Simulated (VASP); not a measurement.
# In3Sb in VASP: further runs

Runs on In3Sb. Level: PBEsol. Tasks: single point.

All numbers are computed with VASP 6.6.1; they aren't measurements. Logs are shortened: lines on timing, memory, paths and dates and some standing lists are left out, and cuts for length are marked.

### Step 1. The cell of the first run

The structure is cubic, space group Pm-3m (No. 221). Conventional cell: a = 4.869 Å, b = 4.869 Å, c = 4.869 Å, α = 90.00°, β = 90.00°, γ = 90.00°. Within 4.5 Å of Sb (site symmetry m-3m) lie 12 In at 3.44 Å. In (site symmetry 4/mmm) has 4 Sb at 3.44 Å and 8 In at 3.44 Å within 4.5 Å.

### Step 2. Single point, PBEsol (28.86 Å³/atom)

The input, INCAR:

```
SYSTEM = In3Sb
PREC = Accurate
ENCUT = 520
EDIFF = 1E-6
ISMEAR = -1
SIGMA = 0.05
LREAL = .False.
LASPH = .True.
NELM = 80
ALGO = Normal
ISIF = 2
LWAVE = .False.
LCHARG = .False.
GGA = PS
NBANDS = 30
```

The input, KPOINTS:

```
Automatic mesh
0
Gamma
  6 6 6
  0 0 0
```

The input, POSCAR:

```
In3Sb
1.0
    4.8689957945      0.0000000000      0.0000000000
    0.0000000000      4.8689957945      0.0000000000
    0.0000000000      0.0000000000      4.8689957945
Sb In
1 3
Direct
    0.0000000000      0.0000000000      0.0000000000
    0.0000000000      0.5000000000      0.5000000000
    0.5000000000      0.0000000000      0.5000000000
    0.5000000000      0.5000000000      0.0000000000
```

Potentials or basis: VASP PAW PBE potentials, release 64 (Sb, In_d).

Run with:

```console
cat potpaw_PBE.64/Sb/POTCAR potpaw_PBE.64/In_d/POTCAR > POTCAR
mpirun -np 1 vasp_std > vasp.out
```

OUTCAR:

```text
SYSTEM = In3Sb
   PREC = Accurate
   ENCUT = 520
   EDIFF = 1E-6
   ISMEAR = -1
   LREAL = .False.
   LASPH = .True.
   NELM = 80
   ISIF = 2
   GGA = PS

 ion  position               nearest neighbor table
   1  0.000  0.000  0.000-   2 3.44   3 3.44   4 3.44   2 3.44   3 3.44   2 3.44   4 3.44   2 3.44
                             3 3.44   4 3.44   3 3.44   4 3.44
   2  0.000  0.500  0.500-   1 3.44   3 3.44   4 3.44   1 3.44   4 3.44   1 3.44   3 3.44   1 3.44
                             3 3.44   4 3.44   4 3.44   3 3.44
   3  0.500  0.000  0.500-   1 3.44   2 3.44   4 3.44   1 3.44   4 3.44   2 3.44   4 3.44   4 3.44
                             1 3.44   2 3.44   1 3.44   2 3.44
   4  0.500  0.500  0.000-   1 3.44   2 3.44   3 3.44   2 3.44   3 3.44   1 3.44   3 3.44   3 3.44
                             1 3.44   2 3.44   2 3.44   1 3.44

  LATTYP: Found a simple cubic cell.
 ALAT       =     4.8689957945

  Lattice vectors:

 A1 = (   4.8689957945,   0.0000000000,   0.0000000000)
 A2 = (   0.0000000000,   4.8689957945,   0.0000000000)
 A3 = (   0.0000000000,   0.0000000000,   4.8689957945)

Analysis of symmetry for initial positions (statically):
=====================================================================
 Subroutine PRICEL returns:
 Original cell was already a primitive cell.

 Routine SETGRP: Setting up the symmetry group for a
 simple cubic supercell.

 Subroutine GETGRP returns: Found 48 space group operations
 (whereof 48 operations were pure point group operations)
 out of a pool of 48 trial point group operations.

The static configuration has the point symmetry O_h .

Analysis of symmetry for dynamics (positions and initial velocities):
=====================================================================
 Subroutine PRICEL returns:
 Original cell was already a primitive cell.

 Routine SETGRP: Setting up the symmetry group for a
 simple cubic supercell.

 Subroutine GETGRP returns: Found 48 space group operations
 (whereof 48 operations were pure point group operations)
 out of a pool of 48 trial point group operations.

The dynamic configuration has the point symmetry O_h .

 Subroutine INISYM returns: Found 48 space group operations
 (whereof 48 operations are pure point group operations),
 and found     1 'primitive' translations

----------------------------------------------------------------------------------------

                                     Primitive cell

  volume of cell :     115.4299

  direct lattice vectors                    reciprocal lattice vectors
     4.868995794  0.000000000  0.000000000     0.205381159  0.000000000  0.000000000
     0.000000000  4.868995794  0.000000000     0.000000000  0.205381159  0.000000000
     0.000000000  0.000000000  4.868995794     0.000000000  0.000000000  0.205381159

  length of vectors
     4.868995794  4.868995794  4.868995794     0.205381159  0.205381159  0.205381159

  position of ions in fractional coordinates (direct lattice)
     0.000000000  0.000000000  0.000000000
     0.000000000  0.500000000  0.500000000
     0.500000000  0.000000000  0.500000000
     0.500000000  0.500000000  0.000000000

  ion indices of the primitive-cell ions
   primitive index   ion index
                 1           1
                 2           2
                 3           3
                 4           4

----------------------------------------------------------------------------------------

 KPOINTS: Automatic mesh

Automatic generation of k-mesh.
 Grid dimensions read from file:
 generate k-points for:    6    6    6

 Generating k-lattice:

  Cartesian coordinates                     Fractional coordinates (reciprocal lattice)
     0.034230193  0.000000000  0.000000000     0.166666667  0.000000000  0.000000000
     0.000000000  0.034230193  0.000000000     0.000000000  0.166666667  0.000000000
     0.000000000  0.000000000  0.034230193     0.000000000  0.000000000  0.166666667

  Length of vectors
     0.034230193  0.034230193  0.034230193

  Shift w.r.t. Gamma in fractional coordinates (k-lattice)
     0.000000000  0.000000000  0.000000000

 Subroutine IBZKPT returns following result:
 ===========================================

 Found     20 irreducible k-points:

 Following reciprocal coordinates:
            Coordinates               Weight
  0.000000  0.000000  0.000000      1.000000
  0.166667  0.000000  0.000000      6.000000
  0.333333  0.000000  0.000000      6.000000
  0.500000  0.000000  0.000000      3.000000
  0.166667  0.166667  0.000000     12.000000
  0.333333  0.166667  0.000000     24.000000
[... 12 lines left out ...]
  0.500000  0.500000  0.333333      6.000000
  0.500000  0.500000  0.500000      1.000000
   k-points           NKPTS =     20   k-points in BZ     NKDIM =     20   number of bands    NBANDS=     30
   number of dos      NEDOS =    301   number of ions     NIONS =      4
   total plane-waves  NPLWV =  46656
   dimension x,y,z NGX =    36 NGY =   36 NGZ =   36
   dimension x,y,z NGXF=    72 NGYF=   72 NGZF=   72
   ions per type =               1   3
   NGX,Y,Z   is equivalent  to a cutoff of  12.29, 12.29, 12.29 a.u.
   NGXF,Y,Z  is equivalent  to a cutoff of  24.58, 24.58, 24.58 a.u.
 SYSTEM =  In3Sb
   PREC   = accura    normal or accurate (medium, high low for compatibility)
   ISTART =      0    job   : 0-new  1-cont  2-samecut
   ICHARG =      2    charge: 1-file 2-atom 10-const
   ISPIN  =      1    spin polarized calculation?
   LNONCOLLINEAR =      F non collinear calculations
   LSORBIT =      F    spin-orbit coupling
   LASPH  =      T    aspherical Exc in radial PAW
   ENCUT  =  520.0 eV  38.22 Ry    6.18 a.u.   9.05  9.05  9.05*2*pi/ulx,y,z
   NELM   =     80;   NELMIN=  2; NELMDL= -5     # of ELM steps
   EDIFF  = 0.1E-05   stopping-criterion for ELM
   LREAL  =      F    real-space projection
   EDIFFG = 0.1E-04   stopping-criterion for IOM
   NSW    =      0    number of steps for IOM
   IBRION =     -1    ionic relax: 0-MD 1-quasi-New 2-CG
   NFREE  =      0    steps in history (QN), initial steepest desc. (CG)
   ISIF   =      2    stress and relaxation
   ISYM   =      2    0-nonsym 1-usesym 2-fastsym
   POTIM  = 0.5000    time-step for ionic-motion
   TEBEG  =    0.0;   TEEND  =   0.0 temperature during run
   PSTRESS=    0.0 pullay stress
   NELECT =      44.0000    total number of electrons
   NUPDOWN=      -1.0000    fix difference up-down
   EMIN   =  10.00;   EMAX   =-10.00  energy-range for DOS
   EFERMI =   0.00;   METHOD = LEGACY
   ISMEAR =    -1;   SIGMA  =   0.05  broadening in eV -4-tet -1-fermi 0-gaus
   EFERMI_NEDOS =   21; number of points for ismear=-14 and -15
   IALGO  =     38    algorithm
   IMIX   =      4    mixing-type and parameters
     AMIX     =   0.40;   BMIX     =  1.00
     AMIX_MAG =   1.60;   BMIX_MAG =  1.00
  volume/ion in A,a.u.               =      28.86       194.74
  Fermi-wavevector in a.u.,A,eV,Ry     =   1.187006  2.243116 19.170388  1.408984
  Thomas-Fermi vector in A             =   2.323167
   LORBIT       =      0    0 simple, 1 ext, 2 COOP (PROOUT), +10 PAW based schemes
   GGA     = PS    functional components
   LHFCALC =     F    Hartree Fock is set to
   AEXX    =    0.0000 exact exchange contribution
   IVDW    =     0    specifies the selected vdW correction
   LEPSILON=     F    determine dielectric tensor
   LRPA    =     F    only Hartree local field effects (RPA)
 non-spin polarized calculation
  energy-cutoff  :      520.00
  volume of cell :      115.43
 maximum number of plane-waves:      3136
   NGX = 19   NGY = 19   NGZ = 19

 number of electron      43.9999970 magnetization

 Free energy of the ion-electron system (eV)
  ---------------------------------------------------
  ext. energy  EPLUGINS =         0.00000000
  ---------------------------------------------------
  free energy    TOTEN  =       -13.33609910 eV

  energy without entropy =      -13.32003040  energy(sigma->0) =      -13.32806475

 E-fermi :   6.4391     XC(G=0):  -9.9597

 val. band max:        6.4052145195   @ k =   0.5000   0.5000   0.0000
 cond. band min:       6.4718268881   @ k =   0.5000   0.1667   0.1667
 fundamental gap:      0.0666123686
 Fermi energy:         6.4390990183

 k-point     1 :       0.0000    0.0000    0.0000
  band No.  band energies     occupation
      1      -8.0042      2.00000
      2      -8.0034      2.00000
      3      -8.0034      2.00000
      4      -8.0034      2.00000
      5      -7.8771      2.00000
      6      -7.8771      2.00000
[... 22 lines left out ...]
     29      12.4425      0.00000
     30      12.8687      0.00000

 k-point     2 :       0.1667    0.0000    0.0000
  band No.  band energies     occupation
      1      -7.9995      2.00000
      2      -7.9856      2.00000
      3      -7.9810      2.00000
      4      -7.9810      2.00000
      5      -7.8745      2.00000
      6      -7.8624      2.00000
[... 22 lines left out ...]
     29      12.8772      0.00000
     30      13.1881      0.00000

 k-point     3 :       0.3333    0.0000    0.0000
  band No.  band energies     occupation
      1      -7.9915      2.00000
      2      -7.9400      2.00000
      3      -7.9194      2.00000
      4      -7.9194      2.00000
      5      -7.8677      2.00000
      6      -7.8254      2.00000
[... 22 lines left out ...]
     29      12.9618      0.00000
     30      12.9760      0.00000

 k-point     4 :       0.5000    0.0000    0.0000
  band No.  band energies     occupation
      1      -7.9872      2.00000
      2      -7.9086      2.00000
      3      -7.8578      2.00000
      4      -7.8508      2.00000
      5      -7.8508      2.00000
      6      -7.8127      2.00000
[... 484 lines left out ...]
     29      13.1135      0.00000
     30      13.1841      0.00000

 k-point    19 :       0.5000    0.5000    0.3333
  band No.  band energies     occupation
      1      -7.9402      2.00000
      2      -7.9129      2.00000
      3      -7.9129      2.00000
      4      -7.9120      2.00000
      5      -7.8822      2.00000
      6      -7.8822      2.00000
[... 22 lines left out ...]
     29      13.1442      0.00000
     30      13.9309      0.00000

 k-point    20 :       0.5000    0.5000    0.5000
  band No.  band energies     occupation
      1      -7.9577      2.00000
      2      -7.9218      2.00000
      3      -7.9218      2.00000
      4      -7.9218      2.00000
      5      -7.8876      2.00000
      6      -7.8876      2.00000
[... 22 lines left out ...]
     29      14.2210      0.00000
     30      14.2447      0.00000

------------------------ aborting loop because EDIFF is reached ----------------------------------------

  FORCE on cell =-STRESS in cart. coord.  units (eV):
  Direction    XX          YY          ZZ          XY          YZ          ZX
  --------------------------------------------------------------------------------------
  -------------------------------------------------------------------------------------
  Total       -2.3275666     -2.3275666     -2.3275666     -0.0000000      0.0000000      0.0000000
  in kB      -32.3068410    -32.3068410    -32.3068410     -0.0000000      0.0000000      0.0000000
  external PRESSURE =     -32.3068410 kB  Pullay stress =       0.0000000 kB

 VOLUME and BASIS-vectors are now :
 -----------------------------------------------------------------------------
  energy-cutoff  :      520.00
  volume of cell :      115.43
      direct lattice vectors                 reciprocal lattice vectors
     4.868995794  0.000000000  0.000000000     0.205381159  0.000000000  0.000000000
     0.000000000  4.868995794  0.000000000     0.000000000  0.205381159  0.000000000
     0.000000000  0.000000000  4.868995794     0.000000000  0.000000000  0.205381159

 POSITION                                       TOTAL-FORCE (eV/Angst)
 -----------------------------------------------------------------------------------
      0.00000      0.00000      0.00000         0.000000      0.000000      0.000000
      0.00000      2.43450      2.43450         0.000000      0.000000      0.000000
      2.43450      0.00000      2.43450         0.000000      0.000000      0.000000
      2.43450      2.43450      0.00000         0.000000      0.000000      0.000000
 -----------------------------------------------------------------------------------
    total drift:                                0.000000      0.000000      0.000000

  FREE ENERGIE OF THE ION-ELECTRON SYSTEM (eV)
  ---------------------------------------------------
  free  energy   TOTEN  =       -13.3360990980 eV

  energy  without entropy=      -13.3200303950  energy(sigma->0) =      -13.32806475
```

It took 86 s on 1 thread of Intel Xeon 8259CL, shared host; peak memory 0.24 GiB.

What came out:

```yaml
Free_energy: -13.3361 eV
Pressure: -3.2 GPa
Band_gap_on_the_k_mesh: zero (bands 22 and 23 overlap by 3.41 eV)
```

Levels at points of the mesh, in eV from the Fermi level:
| k point | band 19 | band 20 | band 21 | band 22 | band 23 | band 24 | band 25 | band 26 |
| --- | --- | --- | --- | --- | --- | --- | --- | --- |
| (0.00, 0.00, 0.00) | -2.66 | -2.66 | -2.31 | -2.31 | 2.32 | 2.32 | 2.32 | 3.87 |
| (0.50, 0.00, 0.00) | -1.79 | -1.41 | -1.41 | -0.08 | -0.08 | 0.25 | 1.19 | 4.33 |
| (0.50, 0.50, 0.00) | -5.51 | -0.48 | -0.03 | 0.33 | 0.33 | 1.38 | 1.64 | 1.64 |
| (0.50, 0.50, 0.50) | -4.30 | -3.75 | -3.75 | -3.75 | -2.93 | 5.21 | 5.21 | 5.21 |

Caveat: the cell stands under tension; the PAW data sets were made with another functional, which shifts forces and pressure a little; spin-orbit coupling is left out, which moves the levels of the heavy elements.

(Part 1 of 2 ends here.)
